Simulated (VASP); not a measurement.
Here is a VASP 6.6.1 calculation.

File INCAR:

```
SYSTEM = AgCl
PREC = Accurate ; ENCUT = 500
EDIFF = 1E-6 ; ISMEAR = 0
SIGMA = 0.01 ; LREAL = .FALSE.
LASPH = .TRUE. ; NELM = 120
ALGO = Normal ; ISIF = 2
LWAVE = .FALSE. ; LCHARG = .TRUE.
GGA = PE ; LELF = .TRUE.
LVHAR = .TRUE. ; NBANDS = 26
GGA_COMPAT = .FALSE.
```

File KPOINTS:

```
Automatic mesh
0
G
  6 6 2
  0 0 0
```

Contents of POSCAR:

```
AgCl
1.0
    4.0048622527      0.0000000000      0.0000000000
   -2.0024311263      3.4683124495      0.0000000000
    0.0000000000      0.0000000000      6.2010356586
Ag Cl
2 2
Direct
    0.0000000000      0.0000000000      0.0000000000
    0.0000000000      0.0000000000      0.5000000000
    0.3333333333      0.6666666667      0.2500000000
    0.6666666667      0.3333333333      0.7500000000
```

Potentials or basis: VASP PAW PBE potentials, release 64 (Ag, Cl).

The run is started by

```console
$ cat potpaw_PBE.64/Ag/POTCAR potpaw_PBE.64/Cl/POTCAR > POTCAR
$ mpirun -np 1 vasp_std > vasp.out
```

(1) Predict the pressure.

(2) Predict the band gap on the k mesh.

Answers

(1) 1.5 GPa.

(2) 0.91 eV.

Caveat: the k points lie up to 0.51 Å⁻¹ apart.

The PBE single point behind this (4 atoms in its input) took 28 s (wall time) on one MPI rank of Intel Xeon Platinum 8259CL (Skylake/Cascade Lake). The host was shared with other jobs.
